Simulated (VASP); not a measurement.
# Sc3Cr (Fm-3m) in VASP: notebook

Runs on Sc3Cr. Level: PBE. Tasks: single point, relaxation of cell and atoms.

Everything below comes from runs of VASP 6.6.1. Logs are shortened: lines on timing, memory, paths and dates and some standing lists are left out, and cuts for length are marked.

## 1. The cell of the first run

Symmetry: Fm-3m, No. 225, cubic system. The conventional cell has a = 6.995 Å, b = 6.995 Å, c = 6.995 Å, α = 90.00°, β = 90.00°, γ = 90.00°. Within 4.0 Å of Sc (site symmetry -43m) lie 10 Sc at 3.03 to 3.50 Å and 4 Cr at 3.03 Å. Sc (site symmetry m-3m) has 8 Sc at 3.03 Å and 6 Cr at 3.50 Å within 4.0 Å. Within 4.0 Å of Cr (site symmetry m-3m) lie 14 Sc at 3.03 to 3.50 Å.

## 2. Single point, PBE

INCAR

```
SYSTEM = Sc3Cr
ALGO     = Fast           ! electronic algorithm
EDIFF    = 1E-7           ! SCF threshold, eV
ENCUT    = 520            ! plane-wave cutoff, eV
GGA      = PE             ! functional
ISIF     = 2              ! what is computed and relaxed
ISMEAR   = 0              ! smearing method
LASPH    = .True.         ! aspherical terms in the spheres
LCHARG   = .False.        ! write CHGCAR
LREAL    = .False.        ! projectors in reciprocal space
LWAVE    = .False.        ! write WAVECAR
NBANDS   = 30             ! bands
NELM     = 80             ! most SCF steps
PREC     = Accurate       ! precision mode
SIGMA    = 0.1            ! smearing width, eV
```

KPOINTS

```
k-points
0
Gamma
  10 10 10
  0 0 0
```

POSCAR

```
Sc3Cr
1.0
    0.0000000000      3.4972568349      3.4972568349
    3.4972568349      0.0000000000      3.4972568349
    3.4972568349      3.4972568349      0.0000000000
Sc Cr
3 1
Direct
    0.2500000000      0.2500000000      0.2500000000
    0.7500000000      0.7500000000      0.7500000000
    0.5000000000      0.5000000000      0.5000000000
    0.0000000000      0.0000000000      0.0000000000
```

Potentials or basis: VASP PAW PBE potentials, release 64 (Sc_sv, Cr_pv).

Command:

```
cat potpaw_PBE.64/Sc_sv/POTCAR potpaw_PBE.64/Cr_pv/POTCAR > POTCAR
mpirun -np 1 vasp_std > vasp.out
```

OUTCAR:

```text
SYSTEM = Sc3Cr
   EDIFF = 1E-7
   ENCUT = 520
   GGA = PE
   ISIF = 2
   ISMEAR = 0
   LASPH = .True.
   LREAL = .False.
   NELM = 80
   PREC = Accurate

 ion  position               nearest neighbor table
   1  0.250  0.250  0.250-   4 3.03   4 3.03   4 3.03   3 3.03   4 3.03   3 3.03   3 3.03   3 3.03

   2  0.750  0.750  0.750-   3 3.03   3 3.03   3 3.03   3 3.03   4 3.03   4 3.03   4 3.03   4 3.03

   3  0.500  0.500  0.500-   1 3.03   1 3.03   1 3.03   1 3.03   2 3.03   2 3.03   2 3.03   2 3.03

   4  0.000  0.000  0.000-   2 3.03   2 3.03   2 3.03   1 3.03   2 3.03   1 3.03   1 3.03   1 3.03

  LATTYP: Found a face centered cubic cell.
 ALAT       =     6.9945136698

  Lattice vectors:

 A1 = (   0.0000000000,   3.4972568349,   3.4972568349)
 A2 = (   3.4972568349,   0.0000000000,   3.4972568349)
 A3 = (   3.4972568349,   3.4972568349,   0.0000000000)

Analysis of symmetry for initial positions (statically):
=====================================================================
 Subroutine PRICEL returns:
 Original cell was already a primitive cell.

 Routine SETGRP: Setting up the symmetry group for a
 face centered cubic supercell.

 Subroutine GETGRP returns: Found 48 space group operations
 (whereof 48 operations were pure point group operations)
 out of a pool of 48 trial point group operations.

The static configuration has the point symmetry O_h .

Analysis of symmetry for dynamics (positions and initial velocities):
=====================================================================
 Subroutine PRICEL returns:
 Original cell was already a primitive cell.

 Routine SETGRP: Setting up the symmetry group for a
 face centered cubic supercell.

 Subroutine GETGRP returns: Found 48 space group operations
 (whereof 48 operations were pure point group operations)
 out of a pool of 48 trial point group operations.

The dynamic configuration has the point symmetry O_h .

 Subroutine INISYM returns: Found 48 space group operations
 (whereof 48 operations are pure point group operations),
 and found     1 'primitive' translations

----------------------------------------------------------------------------------------

[... 93 lines left out ...]
   LASPH  =      T    aspherical Exc in radial PAW
   ENCUT  =  520.0 eV  38.22 Ry    6.18 a.u.   9.20  9.20  9.20*2*pi/ulx,y,z
   NELM   =     80;   NELMIN=  2; NELMDL= -5     # of ELM steps
   EDIFF  = 0.1E-06   stopping-criterion for ELM
   LREAL  =      F    real-space projection
   EDIFFG = 0.1E-05   stopping-criterion for IOM
   NSW    =      0    number of steps for IOM
   IBRION =     -1    ionic relax: 0-MD 1-quasi-New 2-CG
   NFREE  =      0    steps in history (QN), initial steepest desc. (CG)
   ISIF   =      2    stress and relaxation
   ISYM   =      2    0-nonsym 1-usesym 2-fastsym
   POTIM  = 0.5000    time-step for ionic-motion
   TEBEG  =    0.0;   TEEND  =   0.0 temperature during run
   PSTRESS=    0.0 pullay stress
   NELECT =      45.0000    total number of electrons
   NUPDOWN=      -1.0000    fix difference up-down
   EMIN   =  10.00;   EMAX   =-10.00  energy-range for DOS
   EFERMI =   0.00;   METHOD = LEGACY
   ISMEAR =     0;   SIGMA  =   0.10  broadening in eV -4-tet -1-fermi 0-gaus
   EFERMI_NEDOS =   21; number of points for ismear=-14 and -15
   IALGO  =     68    algorithm
   IMIX   =      4    mixing-type and parameters
     AMIX     =   0.40;   BMIX     =  1.00
     AMIX_MAG =   1.60;   BMIX_MAG =  1.00
  volume/ion in A,a.u.               =      21.39       144.33
  Fermi-wavevector in a.u.,A,eV,Ry     =   1.321523  2.497317 23.761537  1.746424
  Thomas-Fermi vector in A             =   2.451271
   LORBIT       =      0    0 simple, 1 ext, 2 COOP (PROOUT), +10 PAW based schemes
   GGA     = PE    functional components
   LHFCALC =     F    Hartree Fock is set to
   AEXX    =    0.0000 exact exchange contribution
   IVDW    =     0    specifies the selected vdW correction
   LEPSILON=     F    determine dielectric tensor
   LRPA    =     F    only Hartree local field effects (RPA)
 non-spin polarized calculation
 RMM-DIIS sequential band-by-band and
 Gauss-broadening in eV      SIGMA  =   0.10
  energy-cutoff  :      520.00
  volume of cell :       85.55
 maximum number of plane-waves:      2332
 NGX is ok and might be reduce to    40
   NGX = 19   NGY = 19   NGZ = 19

 number of electron      44.9999994 magnetization

 Free energy of the ion-electron system (eV)
  ---------------------------------------------------
  ext. energy  EPLUGINS =         0.00000000
  ---------------------------------------------------
  free energy    TOTEN  =       -26.57637952 eV

  energy without entropy =      -26.52099603  energy(sigma->0) =      -26.54868777

 E-fermi :   4.4733     XC(G=0): -10.4534

 val. band max:        4.4693768670   @ k =  -0.3000   0.1000   0.0000
 cond. band min:       4.4736160663   @ k =  -0.4000   0.4000   0.0000
 fundamental gap:      0.0042391993
 Fermi energy:         4.4733018989

 k-point     1 :       0.0000    0.0000    0.0000
  band No.  band energies     occupation
      1     -44.9300      2.00000
      2     -44.5982      2.00000
      3     -44.5872      2.00000
      4     -37.9203      2.00000
      5     -37.9203      2.00000
      6     -37.9203      2.00000
[... 781 lines left out ...]
     29       6.2465      0.00000
     30       6.7421      0.00000

 [... further k-points ...]

------------------------ aborting loop because EDIFF is reached ----------------------------------------

  FORCE on cell =-STRESS in cart. coord.  units (eV):
  Direction    XX          YY          ZZ          XY          YZ          ZX
  --------------------------------------------------------------------------------------
  -------------------------------------------------------------------------------------
  Total       -2.4633872     -2.4633872     -2.4633872      0.0000000     -0.0000000     -0.0000000
  in kB      -46.1350169    -46.1350169    -46.1350169      0.0000000     -0.0000000     -0.0000000
  external PRESSURE =     -46.1350169 kB  Pullay stress =       0.0000000 kB

 VOLUME and BASIS-vectors are now :
 -----------------------------------------------------------------------------
  energy-cutoff  :      520.00
  volume of cell :       85.55
      direct lattice vectors                 reciprocal lattice vectors
     0.000000000  3.497256835  3.497256835    -0.142969197  0.142969197  0.142969197
     3.497256835  0.000000000  3.497256835     0.142969197 -0.142969197  0.142969197
     3.497256835  3.497256835  0.000000000     0.142969197  0.142969197 -0.142969197

 POSITION                                       TOTAL-FORCE (eV/Angst)
 -----------------------------------------------------------------------------------
      1.74863      1.74863      1.74863        -0.000000     -0.000000      0.000000
      5.24589      5.24589      5.24589         0.000000      0.000000      0.000000
      3.49726      3.49726      3.49726        -0.000000      0.000000     -0.000000
      0.00000      0.00000      0.00000        -0.000000      0.000000     -0.000000
 -----------------------------------------------------------------------------------
    total drift:                               -0.000000      0.000000      0.000000

  FREE ENERGIE OF THE ION-ELECTRON SYSTEM (eV)
  ---------------------------------------------------
  free  energy   TOTEN  =       -26.5763795164 eV

  energy  without entropy=      -26.5209960293  energy(sigma->0) =      -26.54868777
```

stdout:

```text
POSCAR found type information on POSCAR ScCr
 POSCAR found :  2 types and       4 ions
 scaLAPACK will be used
 LDA part: xc-table for (Slater+PW92), standard interpolation
 POSCAR, INCAR and KPOINTS ok, starting setup
 FFT: planning ... GRIDC
 FFT: planning ... GRID_SOFT
 FFT: planning ... GRID
 WAVECAR not read
 entering main loop
```

Run time: 8.8 min. Hardware: 1 thread of Intel Xeon 8259CL, shared host; peak memory 0.31 GiB.

What came out:

| Item | Value |
| --- | --- |
| Free energy | -26.5764 eV |
| Pressure | -4.6 GPa |
| Band gap on the k mesh | zero (an odd number of electrons rules out a gap without spin polarisation) |

Caveat: the cell stands under tension; the run has no spin polarisation. Spin polarisation is off, so any magnetic state and its effect on volume and gap are missing.

## 3. Single point, PBE, collinear spin, ferromagnetic start

This run uses another cell than the first one, of 21.68 Å³/atom.

INCAR

```
SYSTEM = Sc3Cr
ALGO = Normal ; EDIFF = 1E-7
ENCUT = 520 ; GGA = PE
ISIF = 2 ; ISMEAR = 0
ISPIN = 2 ; LASPH = .True.
LCHARG = .True. ; LELF = .True.
LMAXMIX = 4 ; LORBIT = 11
LREAL = .False. ; LVHAR = .True.
LWAVE = .False. ; MAGMOM = 0 0 0 3
NBANDS = 34 ; NELM = 150
PREC = Accurate ; SIGMA = 0.1
```

KPOINTS

```
k-points
0
Gamma
  4 4 4
  0 0 0
```

POSCAR

```
Sc3Cr
1.0
    0.0000000000      3.5132829165      3.5132829165
    3.5132829165      0.0000000000      3.5132829165
    3.5132829165      3.5132829165      0.0000000000
Sc Cr
3 1
Direct
    0.2500000000      0.2500000000      0.2500000000
    0.7500000000      0.7500000000      0.7500000000
    0.5000000000      0.5000000000      0.5000000000
    0.0000000000      0.0000000000      0.0000000000
```

Potentials or basis: VASP PAW PBE potentials, release 64 (Sc_sv, Cr_pv).

Command:

```
cat potpaw_PBE.64/Sc_sv/POTCAR potpaw_PBE.64/Cr_pv/POTCAR > POTCAR
mpirun -np 1 vasp_std > vasp.out
```

Wall time 2.7 min (1 thread of Intel Xeon 8259CL, shared host); peak memory 0.29 GiB.

Results (log left out):

| Item | Value |
| --- | --- |
| Free energy | -27.3946 eV |
| Pressure | -1.1 GPa |
| Net moment | 2.79 μB per cell |
| Site moments | Sc -0.15, -0.39 (each value once); Cr +3.18 μB |
| Valence electrons inside the program's atomic spheres | Sc 9.41, 9.46 (each value once); Cr 10.49 |

Levels at points of the mesh, in eV from the Fermi level:
Spin up:
```
           k point  band 22  band 23  band 24  band 25  band 26  band 27
(0.00, 0.00, 0.00)    -0.48    -0.48    -0.48     0.81     0.81     1.01
(0.50, 0.00, 0.00)    -1.45    -0.70    -0.70     0.37     0.53     0.53
(0.50, 0.50, 0.00)    -1.29     0.42     0.42     0.48     0.59     0.73
```
Spin down:
```csv
k point,band 19,band 20,band 21,band 22,band 23,band 24
"(0.00, 0.00, 0.00)",-0.34,-0.34,-0.34,-0.18,-0.18,-0.18
"(0.50, 0.00, 0.00)",-0.64,-0.38,-0.38,0.01,0.20,0.20
"(0.50, 0.50, 0.00)",-1.82,0.18,0.18,0.44,0.47,0.66
```

Caveat: the k points lie up to 0.39 Å⁻¹ apart.

## 4. Single point, PBE

This run uses another cell than the first one, of 19.86 Å³/atom.

INCAR

```
  PREC = Accurate
  ENCUT = 520
  EDIFF = 1E-6
  ISMEAR = 0
  SIGMA = 0.1
  LREAL = False
  LASPH = True
  NELM = 60
  ALGO = Normal
  ISIF = 2
  LWAVE = False
  LCHARG = True
  GGA = PE
  LELF = True
  LVHAR = True
  NBANDS = 30
```

KPOINTS

```
regular mesh
0
Gamma
  10 10 10
```

POSCAR

```
Sc3Cr
1.0
    0.0000000000      3.4122070389      3.4122070389
    3.4122070389      0.0000000000      3.4122070389
    3.4122070389      3.4122070389      0.0000000000
Sc Cr
3 1
Direct
    0.2500000000      0.2500000000      0.2500000000
    0.7500000000      0.7500000000      0.7500000000
    0.5000000000      0.5000000000      0.5000000000
    0.0000000000      0.0000000000      0.0000000000
```

Command:

```
cat potpaw_PBE.64/Sc_sv/POTCAR potpaw_PBE.64/Cr_pv/POTCAR > POTCAR
mpirun -np 1 vasp_std > vasp.out
```

Wall time 3.2 min (1 thread of Intel Xeon 8259CL, shared host); peak memory 0.26 GiB.

It converged, with:

```
Free energy            : -26.6653 eV
Pressure               : 0.0 GPa
Band gap on the k mesh : zero (an odd number of electrons rules out a gap without spin polarisation)
```

Levels at points of the mesh, in eV from the Fermi level:
| k point | band 20 | band 21 | band 22 | band 23 | band 24 | band 25 |
| --- | --- | --- | --- | --- | --- | --- |
| (0.00, 0.00, 0.00) | -0.50 | -0.50 | -0.18 | -0.18 | -0.18 | 1.26 |
| (0.50, 0.00, 0.00) | -0.53 | -0.53 | -0.30 | -0.14 | -0.14 | 0.37 |
| (0.50, 0.50, 0.00) | -0.18 | -0.18 | -0.13 | 0.82 | 1.01 | 1.01 |

Caveat: the run has no spin polarisation. Spin polarisation is off, so any magnetic state and its effect on volume and gap are missing.

## 5. Relaxation of cell and atoms, PBE

INCAR

```
SYSTEM = Sc3Cr
PREC = Accurate
ENCUT = 600
EDIFF = 1E-6
ISMEAR = 0
SIGMA = 0.1
LREAL = .False.
LASPH = .True.
NELM = 60
ALGO = Fast
ISIF = 3
LWAVE = .False.
LCHARG = .False.
GGA = PE
IBRION = 2
NSW = 80
EDIFFG = -0.01
```

KPOINTS

```
Automatic mesh
0
Gamma
  10 10 10
  0 0 0
```

POSCAR

```
Sc3Cr
1.0
    0.0000000000      3.4972568349      3.4972568349
    3.4972568349      0.0000000000      3.4972568349
    3.4972568349      3.4972568349      0.0000000000
Sc Cr
3 1
Direct
    0.2500000000      0.2500000000      0.2500000000
    0.7500000000      0.7500000000      0.7500000000
    0.5000000000      0.5000000000      0.5000000000
    0.0000000000      0.0000000000      0.0000000000
```

Command:

```
cat potpaw_PBE.64/Sc_sv/POTCAR potpaw_PBE.64/Cr_pv/POTCAR > POTCAR
mpirun -np 1 vasp_std > vasp.out
```

Wall time 26 min (1 thread of Intel Xeon 8259CL, shared host); peak memory 0.34 GiB.

Results (log left out):

```yaml
Free_energy: -26.6672 eV
Relaxed_volume: 19.89 Å³/atom
Relaxed_cell: a = 4.828 Å, b = 4.828 Å, c = 4.828 Å, α = 60.00°, β = 60.00°, γ = 60.00°
Space_group_after_relaxing_to_0.1_Å: Fm-3m (No. 225)
Energy_gained_by_relaxing: 22.6 meV/atom
Ionic_steps: 3
Pressure_after_relaxing: 0.0 GPa
Band_gap_on_the_k_mesh: zero (an odd number of electrons rules out a gap without spin polarisation)
```

The path:
```csv
step,energy change (eV),largest force (eV/Å),pressure (GPa),volume (Å³)
1,0.0000,0.0000,-4.57,85.55
2,-0.0850,0.0000,1.31,78.21
3,-0.0903,0.0000,0.02,79.56
```

Final structure:
```
Sc Cr
1.0
     0.00000    3.41373    3.41373
     3.41373    0.00000    3.41373
     3.41373    3.41373    0.00000
Sc Cr
3 1
Direct
  0.25000 0.25000 0.25000
  0.75000 0.75000 0.75000
  0.50000 0.50000 0.50000
  0.00000 0.00000 0.00000
```

Levels at points of the mesh, in eV from the Fermi level:
| k point | band 18 | band 19 | band 20 | band 21 | band 22 | band 23 | band 24 | band 25 | band 26 | band 27 |
| --- | --- | --- | --- | --- | --- | --- | --- | --- | --- | --- |
| (0.00, 0.00, 0.00) | -1.61 | -0.50 | -0.50 | -0.50 | -0.18 | -0.18 | -0.18 | 1.26 | 1.26 | 1.26 |
| (0.50, 0.00, 0.00) | -0.66 | -0.66 | -0.53 | -0.53 | -0.30 | -0.14 | -0.14 | 0.37 | 0.52 | 0.52 |
| (0.50, 0.50, 0.00) | -1.99 | -1.92 | -0.18 | -0.18 | -0.13 | 0.82 | 1.00 | 1.00 | 1.17 | 1.17 |

Caveat: the run has no spin polarisation. Spin polarisation is off, so any magnetic state and its effect on volume and gap are missing.

## 6. Single point, PBE, collinear spin

INCAR

```
SYSTEM = Sc3Cr
PREC = Accurate ; ENCUT = 520
EDIFF = 1E-6 ; ISMEAR = 0
SIGMA = 0.1 ; LREAL = .FALSE.
LASPH = .TRUE. ; NELM = 150
ALGO = Normal ; ISIF = 2
LWAVE = .FALSE. ; LCHARG = .TRUE.
ISPIN = 2 ; MAGMOM = -0.15 -0.15 -0.42 3.63
LORBIT = 11 ; LMAXMIX = 4
GGA = PE ; LELF = .TRUE.
LVHAR = .TRUE. ; NBANDS = 34
```

KPOINTS

```
regular mesh
0
G
  10 10 10
  0 0 0
```

POSCAR is that of step 5.

Potentials or basis: VASP PAW PBE potentials, release 64 (Sc_sv, Cr_pv).

Command:

```
cat potpaw_PBE.64/Sc_sv/POTCAR potpaw_PBE.64/Cr_pv/POTCAR > POTCAR
mpirun -np 1 vasp_std > vasp.out
```

Wall time 16 min (1 thread of Intel Xeon 8259CL, shared host); peak memory 0.42 GiB.

Results (log left out):

```
Free energy                                           : -27.3729 eV
Pressure                                              : 0.1 GPa
Net moment                                            : 2.71 μB per cell
Site moments                                          : Sc -0.15, -0.38 (each value once); Cr +3.16 μB
Valence electrons inside the program's atomic spheres : Sc 9.42, 9.46 (each value once); Cr 10.50
```

Levels at points of the mesh, in eV from the Fermi level:
Spin up:
| k point | band 22 | band 23 | band 24 | band 25 | band 26 | band 27 |
| --- | --- | --- | --- | --- | --- | --- |
| (0.00, 0.00, 0.00) | -0.46 | -0.46 | -0.46 | 0.85 | 0.85 | 1.02 |
| (0.50, 0.00, 0.00) | -1.42 | -0.69 | -0.69 | 0.37 | 0.53 | 0.53 |
| (0.50, 0.50, 0.00) | -1.26 | 0.48 | 0.48 | 0.51 | 0.64 | 0.75 |
Spin down:
```tsv
k point	band 17	band 18	band 19	band 20	band 21	band 22	band 23	band 24	band 25	band 26
(0.00, 0.00, 0.00)	-1.44	-1.44	-0.33	-0.33	-0.33	-0.17	-0.17	-0.17	1.46	1.46
(0.50, 0.00, 0.00)	-3.04	-0.66	-0.66	-0.38	-0.38	0.02	0.21	0.21	0.41	0.62
(0.50, 0.50, 0.00)	-2.50	-1.96	-1.83	0.18	0.18	0.44	0.45	0.69	0.69	1.55
```

## 7. The runs side by side

| task | spin | cell | k mesh | cutoff (eV) | gap on the mesh (eV) | pressure (GPa) | moment (μB) |
| --- | --- | --- | --- | --- | --- | --- | --- |
| single point | off | a = 4.946 Å, angles 60.0°, 4 atoms | 10 × 10 × 10 | 520 | none | -4.6 | - |
| single point | collinear, ferromagnetic start | a = 4.969 Å, angles 60.0°, 4 atoms | 4 × 4 × 4 | 520 | none | -1.1 | 2.79 |
| single point | off | a = 4.826 Å, angles 60.0°, 4 atoms | 10 × 10 × 10 | 520 | none | 0.0 | - |
| relaxation of cell and atoms | off | relaxed from a = 4.946 Å, angles 60.0°, 4 atoms | 10 × 10 × 10 | 600 | none | 0.0 | - |
| single point | collinear | a = 4.946 Å, angles 60.0°, 4 atoms | 10 × 10 × 10 | 520 | none | 0.1 | 2.71 |

Alike in all rows: level PBE; potentials or basis VASP PAW PBE potentials, release 64 (Sc_sv, Cr_pv); smearing gaussian 0.1 eV.

Caveats: some runs use coarse meshes; the cell stands under tension (at least some runs).

Total energies depend on the potentials used, so only differences within one code and one set of settings carry meaning.
